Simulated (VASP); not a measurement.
Input of a VASP 6.6.1 run:

INCAR

```
ALGO = Normal
EDIFF = 1E-7
EDIFFG = -0.002
ENCUT = 500
GGA_COMPAT = False
IBRION = 2
ISIF = 3
ISMEAR = 0
LASPH = True
LCHARG = False
LREAL = False
LWAVE = False
NELM = 120
NELMIN = 4
NSW = 100
PREC = Accurate
SIGMA = 0.02
```

The input KPOINTS:

```
k-points
0
Gamma
  8 8 8
```

The input POSCAR:

```
NaCl
1.0
    0.0000000000      2.8000000000      2.8000000000
    2.8000000000      0.0000000000      2.8000000000
    2.8000000000      2.8000000000      0.0000000000
Na Cl
1 1
Direct
    0.0000000000      0.0000000000      0.0000000000
    0.5000000000      0.5000000000      0.5000000000
```

Potentials or basis: VASP PAW LDA potentials, release 64 (Na_pv, Cl).

The run is started by

```console
$ cat potpaw_LDA.64/Na_pv/POTCAR potpaw_LDA.64/Cl/POTCAR > POTCAR
$ mpirun -np 1 vasp_std > vasp.out
```

Task: Predict the relaxed cell.

Result: a = 3.864 Å, b = 3.864 Å, c = 3.864 Å, α = 60.00°, β = 60.00°, γ = 60.00°.

Task: Predict the space group after relaxing (to 0.1 Å).

Result: Fm-3m (No. 225).

Task: Predict the band gap on the k mesh.

Result: 5.08 eV.

Final structure:
```xyz
2
Lattice="0.0000 2.7321 2.7321 2.7321 0.0000 2.7321 2.7321 2.7321 0.0000" Properties=species:S:1:pos:R:3 pbc="T T T"
Na    5.4641    5.4641    5.4641
Cl    2.7321    2.7321    2.7321
```

Run time: the LDA cell relaxation behind this (2 atoms in its input) needed 54 s of wall time on one MPI rank of Intel Xeon 8481C. The host was shared, so the time is rough.
